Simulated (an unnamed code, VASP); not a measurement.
One calculation of Ti3Sn, two programs

```
Ti Sn
1.0
     4.15693    0.00000    0.00000
     0.00000    4.15693    0.00000
     0.00000    0.00000    4.15693
Ti Sn
3 1
Cartesian
  2.0579 2.0900 0.0493
  2.0657 -0.0508 2.1397
  0.0172 2.1088 2.1295
  -0.0198 -0.0358 0.0744
```

Alike in both runs: task single point; functional LDA; k mesh 4 × 4 × 4; occupations fermi-dirac, width 0.05 eV; no spin polarisation.

|  | VASP | unnamed code |
| --- | --- | --- |
| version | VASP 6.6.1 | unnamed code |
| potentials or method | VASP PAW LDA potentials, release 64 (Ti_sv, Sn_d) | plane waves, PAW |
| plane-wave cutoff (eV) | 520 | 420 |
| valence electrons in the cell | 50 | 50 |

The unnamed code gave:

- rms of the force components (eV/Å): 0.185

Which values does VASP return?

rms of the force components (eV/Å): 0.186.

LDA's correlation is that of Perdew and Zunger in VASP and of Perdew and Wang (1992) in the unnamed code. Atom by atom the forces differ by 0.001 eV/Å (rms over components).

The k mesh is coarse, so the values compare programs but aren't converged.
